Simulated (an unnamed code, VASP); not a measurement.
## Two plane-wave programs on V

Contents of INCAR:

```
SYSTEM = V
PREC = Accurate
ENCUT = 600
EDIFF = 1E-7
ISMEAR = 0
SIGMA = 0.1
LREAL = .False.
LASPH = .True.
NELM = 60
ALGO = Normal
ISIF = 3
LWAVE = .False.
LCHARG = .False.
GGA = PS
IBRION = 2
NSW = 90
EDIFFG = -0.04
```

File KPOINTS:

```
regular mesh
0
Gamma
  6 6 4
  0 0 0
```

Contents of POSCAR:

```
V
1.0
    1.5118855153     -4.7960114534      0.0000000000
    1.5118855153      4.7960114534      0.0000000000
    0.0000000000      0.0000000000      4.0012438411
V
4
Direct
    0.0980000000      0.9020000000      0.9100000000
    0.5980000000      0.4020000000      0.5900000000
    0.9020000000      0.0980000000      0.0900000000
    0.4020000000      0.5980000000      0.4100000000
```

Input for the unnamed code:

```yaml
crystal:
  lattice:
    - [1.5118855153, -4.7960114534, 0.0]
    - [1.5118855153, 4.7960114534, 0.0]
    - [0.0, 0.0, 4.0012438411]
  atoms:
    - { symbol: V, position: [0.098, 0.902, 0.91] }
    - { symbol: V, position: [0.598, 0.402, 0.59] }
    - { symbol: V, position: [0.902, 0.098, 0.09] }
    - { symbol: V, position: [0.402, 0.598, 0.41] }
basis:
  ecutwfc: 420
kpoints:
  mp_grid: { grid: [6, 6, 4] }
hamiltonian:
  xc: pbesol
scf:
  occupations: { method: gaussian, width: 0.1 }
  lower_state_search: "off"
output:
  forces: true
  stress: true
  eigenvalues: true
relax:
  adjacent_minimum: "off"
  f_tol: 0.04
  max_steps: 70
  cell: { stress_tol: 0.4 }
```

Alike in both runs: task relaxation of cell and atoms; functional PBEsol; k mesh 6 × 6 × 4; occupations gaussian, width 0.1 eV; no spin polarisation.

|  | VASP | unnamed code |
| --- | --- | --- |
| version | VASP 6.6.1 | unnamed code |
| potentials or method | VASP PAW PBE potentials, release 64 (V_sv) | scalar-relativistic, plane waves, PAW |
| plane-wave cutoff (eV) | 600 | 420 |
| valence electrons in the cell | 52 | 52 |

VASP gave:

* gap on the k mesh at the Fermi level, each at its own relaxed structure (eV): none
* relaxed volume (Å³/atom): 13.39
* relaxed length of the cell vector where the two differ most in proportion (Å): 4.264

What did the unnamed code give for the same quantities?

gap on the k mesh at the Fermi level, each at its own relaxed structure (eV): none; relaxed volume (Å³/atom): 13.35; relaxed length of the cell vector where the two differ most in proportion (Å): 4.252.

VASP's potentials were made for PBE, not for PBEsol. A gap of «none» marks a metal or a gap that the smearing closes.

The k mesh is coarse, so the values compare programs but aren't converged.
